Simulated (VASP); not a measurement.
# Be (P6_3/mmc) in VASP: vibrations by perturbation theory with PBEsol

Aim: the vibrations by perturbation theory of Be with PBEsol.

Program: VASP 6.6.1. These are calculated values, not measurements. Logs are shortened: lines on timing, memory, paths and dates and some standing lists are left out, and cuts for length are marked.

**1. The cell of the first run**

It takes space group P6_3/mmc (No. 194, hexagonal). The conventional cell has a = 2.257 Å, b = 2.257 Å, c = 3.554 Å, α = 90.00°, β = 90.00°, γ = 120.00°. Within 2.9 Å of Be (site symmetry -6m2) lie 12 Be at 2.20 to 2.26 Å.

**2. Vibrations by perturbation theory, PBEsol**

File INCAR:

```
SYSTEM = Be
ALGO = Normal
EDIFF = 1E-8
ENCUT = 520
GGA = PS
IBRION = 8
ISIF = 2
ISMEAR = -1
LASPH = .TRUE.
LCHARG = .FALSE.
LREAL = .FALSE.
LWAVE = .FALSE.
NBANDS = 9
NELM = 100
NSW = 1
PREC = Accurate
SIGMA = 0.15
```

File KPOINTS:

```
k-points
0
G
  24 24 12
  0 0 0
```

File POSCAR:

```
Be
1.0
    2.2568941907      0.0000000000      0.0000000000
   -1.1284470953      1.9545277028      0.0000000000
    0.0000000000      0.0000000000      3.5540529118
Be
2
Direct
    0.3333333333      0.6666666667      0.2500000000
    0.6666666667      0.3333333333      0.7500000000
```

Potentials or basis: VASP PAW PBE potentials, release 64 (Be).

On the command line:

```sh
cat potpaw_PBE.64/Be/POTCAR > POTCAR
mpirun -np 1 vasp_std > vasp.out
```

OUTCAR:

```text
SYSTEM = Be
   EDIFF = 1E-8
   ENCUT = 520
   GGA = PS
   IBRION = 8
   ISIF = 2
   ISMEAR = -1
   LASPH = .TRUE.
   LREAL = .FALSE.
   NELM = 100
   NSW = 1
   PREC = Accurate

 ion  position               nearest neighbor table
   1  0.333  0.667  0.250-   2 2.20   2 2.20   2 2.20   2 2.20   2 2.20   2 2.20
   2  0.667  0.333  0.750-   1 2.20   1 2.20   1 2.20   1 2.20   1 2.20   1 2.20

  LATTYP: Found a hexagonal cell.
 ALAT       =     2.2568941907
 C/A-ratio  =     1.5747538925

  Lattice vectors:

 A1 = (   2.2568941907,   0.0000000000,   0.0000000000)
 A2 = (  -1.1284470953,   1.9545277028,   0.0000000000)
 A3 = (   0.0000000000,   0.0000000000,   3.5540529118)

Analysis of symmetry for initial positions (statically):
=====================================================================
 Subroutine PRICEL returns:
 Original cell was already a primitive cell.

 Routine SETGRP: Setting up the symmetry group for a
 hexagonal supercell.

 Subroutine GETGRP returns: Found 24 space group operations
 (whereof 12 operations were pure point group operations)
 out of a pool of 24 trial point group operations.

The static configuration has the point symmetry D_3d.
 The point group associated with its full space group is D_6h.

Analysis of symmetry for dynamics (positions and initial velocities):
=====================================================================
 Subroutine PRICEL returns:
 Original cell was already a primitive cell.

 Routine SETGRP: Setting up the symmetry group for a
 hexagonal supercell.

 Subroutine GETGRP returns: Found 24 space group operations
 (whereof 12 operations were pure point group operations)
 out of a pool of 24 trial point group operations.

The dynamic configuration has the point symmetry D_3d.
 The point group associated with its full space group is D_6h.

 Subroutine INISYM returns: Found 24 space group operations
 (whereof 12 operations are pure point group operations),
 and found     1 'primitive' translations

----------------------------------------------------------------------------------------

                                     Primitive cell

  volume of cell :      15.6775

  direct lattice vectors                    reciprocal lattice vectors
     2.256894191  0.000000000  0.000000000     0.443086789  0.255816277  0.000000000
    -1.128447095  1.954527703  0.000000000     0.000000000  0.511632554  0.000000000
     0.000000000  0.000000000  3.554052912     0.000000000  0.000000000  0.281368912

  length of vectors
     2.256894191  2.256894191  3.554052912     0.511632554  0.511632554  0.281368912

  position of ions in fractional coordinates (direct lattice)
     0.333333333  0.666666667  0.250000000
     0.666666667  0.333333333  0.750000000

  ion indices of the primitive-cell ions
   primitive index   ion index
                 1           1
                 2           2

----------------------------------------------------------------------------------------

 KPOINTS: k-points

Automatic generation of k-mesh.
 Grid dimensions read from file:
 generate k-points for:   24   24   12

 Generating k-lattice:

  Cartesian coordinates                     Fractional coordinates (reciprocal lattice)
     0.018461950  0.010659012  0.000000000     0.041666667  0.000000000  0.000000000
     0.000000000  0.021318023  0.000000000     0.000000000  0.041666667  0.000000000
     0.000000000  0.000000000  0.023447409     0.000000000  0.000000000  0.083333333

  Length of vectors
     0.021318023  0.021318023  0.023447409

  Shift w.r.t. Gamma in fractional coordinates (k-lattice)
     0.000000000  0.000000000  0.000000000

 Subroutine IBZKPT returns following result:
 ===========================================

 Found    427 irreducible k-points:

 Following reciprocal coordinates:
            Coordinates               Weight
  0.000000  0.000000  0.000000      1.000000
  0.041667  0.000000  0.000000      6.000000
  0.083333  0.000000  0.000000      6.000000
  0.125000  0.000000  0.000000      6.000000
  0.166667  0.000000  0.000000      6.000000
  0.208333  0.000000  0.000000      6.000000
[... 16 lines left out ...]
  0.416667  0.041667  0.000000     12.000000
  0.458333  0.041667  0.000000     12.000000
[... 24 lines left out ...]
   NFREE  =      0    steps in history (QN), initial steepest desc. (CG)
   ISIF   =      2    stress and relaxation
   ISYM   =      2    0-nonsym 1-usesym 2-fastsym
   POTIM  = 0.5000    time-step for ionic-motion
   TEBEG  =    0.0;   TEEND  =   0.0 temperature during run
   PSTRESS=    0.0 pullay stress
   NELECT =       4.0000    total number of electrons
   NUPDOWN=      -1.0000    fix difference up-down
   EMIN   =  10.00;   EMAX   =-10.00  energy-range for DOS
   EFERMI =   0.00;   METHOD = LEGACY
   ISMEAR =    -1;   SIGMA  =   0.15  broadening in eV -4-tet -1-fermi 0-gaus
   EFERMI_NEDOS =   21; number of points for ismear=-14 and -15
   IALGO  =     38    algorithm
   IMIX   =      4    mixing-type and parameters
     AMIX     =   0.40;   BMIX     =  1.00
     AMIX_MAG =   1.60;   BMIX_MAG =  1.00
  volume/ion in A,a.u.               =       7.84        52.90
  Fermi-wavevector in a.u.,A,eV,Ry     =   1.038331  1.962161 14.668869  1.078131
  Thomas-Fermi vector in A             =   2.172810
   LORBIT       =      0    0 simple, 1 ext, 2 COOP (PROOUT), +10 PAW based schemes
   GGA     = PS    functional components
   LHFCALC =     F    Hartree Fock is set to
   AEXX    =    0.0000 exact exchange contribution
   IVDW    =     0    specifies the selected vdW correction
   LEPSILON=     F    determine dielectric tensor
   LRPA    =     F    only Hartree local field effects (RPA)
 non-spin polarized calculation
  energy-cutoff  :      520.00
  volume of cell :       15.68
 maximum number of plane-waves:       446
 NGX is ok and might be reduce to    18

--------------------------------------- Ionic step        1  -------------------------------------------

 number of electron       4.0000000 magnetization

 Free energy of the ion-electron system (eV)
  ---------------------------------------------------
  ext. energy  EPLUGINS =         0.00000000
  ---------------------------------------------------
  free energy    TOTEN  =        -8.00075162 eV

  energy without entropy =       -7.98930008  energy(sigma->0) =       -7.99502585

 E-fermi :   7.0965     XC(G=0): -10.6362

 val. band max:        7.0888915427   @ k =   0.2917   0.2500   0.0000
 cond. band min:       7.1432961265   @ k =   0.2917   0.2917   0.1667
 fundamental gap:      0.0544045838
 Fermi energy:         7.0964685004

 k-point     1 :       0.0000    0.0000    0.0000
  band No.  band energies     occupation
      1      -4.3050      2.00000
      2       2.5942      2.00000
      3       8.2398      0.00098
      4      23.1886      0.00000
      5      23.1886      0.00000
      6      26.0513      0.00000
      7      26.0513      0.00000
      8      28.1610      0.00000
      9      34.3288      0.00000
[... 265 lines left out ...]
 k-point    24 :       0.4583    0.0417    0.0000
  band No.  band energies     occupation
      1       1.9182      2.00000
      2       4.1534      2.00000
      3      10.5943      0.00000
      4      13.8398      0.00000
      5      13.8475      0.00000
      6      15.5360      0.00000
      7      18.2252      0.00000
      8      24.0687      0.00000
      9      27.2057      0.00000

 [... further k-points ...]

------------------------ aborting loop because EDIFF is reached ----------------------------------------

  FORCE on cell =-STRESS in cart. coord.  units (eV):
  Direction    XX          YY          ZZ          XY          YZ          ZX
  --------------------------------------------------------------------------------------
  -------------------------------------------------------------------------------------
  Total        0.0352580      0.0352580      0.0426644      0.0000000      0.0000000      0.0000000
  in kB        3.6032217      3.6032217      4.3601302      0.0000000      0.0000000      0.0000000
  external PRESSURE =       3.8555245 kB  Pullay stress =       0.0000000 kB

 VOLUME and BASIS-vectors are now :
 -----------------------------------------------------------------------------
  energy-cutoff  :      520.00
  volume of cell :       15.68
      direct lattice vectors                 reciprocal lattice vectors
     2.256894191  0.000000000  0.000000000     0.443086789  0.255816277  0.000000000
    -1.128447095  1.954527703  0.000000000     0.000000000  0.511632554  0.000000000
     0.000000000  0.000000000  3.554052912     0.000000000  0.000000000  0.281368912

 POSITION                                       TOTAL-FORCE (eV/Angst)
 -----------------------------------------------------------------------------------
     -0.00000      1.30302      0.88851        -0.000000     -0.000000      0.000000
      1.12845      0.65151      2.66554         0.000000      0.000000      0.000000
 -----------------------------------------------------------------------------------
    total drift:                                0.000000     -0.000000      0.000000

  FREE ENERGIE OF THE ION-ELECTRON SYSTEM (eV)
  ---------------------------------------------------
  free  energy   TOTEN  =        -8.0007516194 eV

  energy  without entropy=       -7.9893000849  energy(sigma->0) =       -7.99502585

[... ionic steps 2 to 3 ...]

--------------------------------------- Ionic step        4  -------------------------------------------

------------------------ aborting loop because EDIFF is reached ----------------------------------------

[... ionic steps 5 to 5 ...]

--------------------------------------- Ionic step        6  -------------------------------------------

 Free energy of the ion-electron system (eV)
  ---------------------------------------------------
  ---------------------------------------------------
  free energy    TOTEN  =        -0.01487726 eV

  energy without entropy =       -0.01487726

------------------------ aborting loop because EDIFF is reached ----------------------------------------

 INTERNAL STRAIN TENSOR  FOR ION    1  DIRECTION 3   (eV/Angst):
 -----------------------------------------------------------------------------
     0.00463  0.00000  0.00000
     0.00000  0.00463  0.00000
     0.00000 -0.00000 -0.00927

 INTERNAL STRAIN TENSOR FOR ION    2 for displacements in x,y,z  (eV/Angst):
          X           Y           Z          XY          YZ          ZX
  --------------------------------------------------------------------------------
  x     0.00000    -0.00000     0.00000     2.61767     0.00000     0.00000
  y     2.61767    -2.61767     0.00000    -0.00000     0.00000     0.00000
  z    -0.00000     0.00000     0.00000     0.00000     0.00000    -0.00000

 SECOND DERIVATIVES (NOT SYMMETRIZED)
 ------------------------------------
               1X          1Y          1Z          2X          2Y          2Z
  1X    -3.647766   -0.000000    0.000000    3.647766    0.000000    0.000000
  1Y    -0.000000   -3.647766    0.000000    0.000000    3.647766    0.000000
  1Z    -0.000000   -0.000000   -8.252026    0.000000    0.000000    8.252026
  2X     3.647766    0.000000    0.000000   -3.647766   -0.000000    0.000000
  2Y     0.000000    3.647766    0.000000   -0.000000   -3.647766    0.000000
  2Z     0.000000    0.000000    8.252026   -0.000000   -0.000000   -8.252026

 Eigenvectors and eigenvalues of the dynamical matrix
 ----------------------------------------------------

   1 f  =   21.154917 THz   132.920267 2PiTHz  705.652091 cm-1    87.489669 meV
             X         Y         Z           dx          dy          dz
     -0.000000  1.303018  0.888513    -0.000000   -0.000000   -0.707107
      1.128447  0.651509  2.665540     0.000000   -0.000000    0.707107
[... 11 lines left out ...]
   4 f  =    0.000000 THz     0.000002 2PiTHz    0.000008 cm-1     0.000001 meV
             X         Y         Z           dx          dy          dz
     -0.000000  1.303018  0.888513    -0.054913   -0.426511   -0.561314
      1.128447  0.651509  2.665540    -0.054913   -0.426511   -0.561314

   5 f/i=    0.000000 THz     0.000000 2PiTHz    0.000001 cm-1     0.000000 meV
             X         Y         Z           dx          dy          dz
     -0.000000  1.303018  0.888513     0.702467    0.014313   -0.079597
      1.128447  0.651509  2.665540     0.702467    0.014313   -0.079597

   6 f/i=    0.000000 THz     0.000002 2PiTHz    0.000010 cm-1     0.000001 meV
             X         Y         Z           dx          dy          dz
     -0.000000  1.303018  0.888513    -0.059373    0.563812   -0.422600
      1.128447  0.651509  2.665540    -0.059373    0.563812   -0.422600

--------------------------------------------------------------------------------------------------------

 ELASTIC MODULI CONTR FROM IONIC RELAXATION (kBar)
 Direction    XX          YY          ZZ          XY          YZ          ZX
 --------------------------------------------------------------------------------
 XX        -191.9713    191.9713     -0.0000     -0.0000      0.0000     -0.0000
 YY         191.9713   -191.9713      0.0000     -0.0000     -0.0000      0.0000
 ZZ          -0.0000      0.0000     -0.0000     -0.0000     -0.0000      0.0000
 XY          -0.0000     -0.0000     -0.0000   -191.9713     -0.0000      0.0000
 YZ           0.0000     -0.0000     -0.0000     -0.0000     -0.0000      0.0000
 ZX          -0.0000      0.0000      0.0000      0.0000      0.0000     -0.0000
 --------------------------------------------------------------------------------
```

Wall time 3.6 min (1 thread of Intel Xeon 8481C, shared host); peak memory 0.62 GiB.

What came out:

```yaml
Highest_phonon_frequency_at_Γ: 706 cm⁻¹
```

Phonon frequencies in cm⁻¹ (negative: imaginary):
| q point | frequencies |
| --- | --- |
| (0.000, 0.000, 0.000) | 0 0 0 469 469 706 |

Caveat: the PAW data sets were made with another functional, which shifts forces and pressure a little.
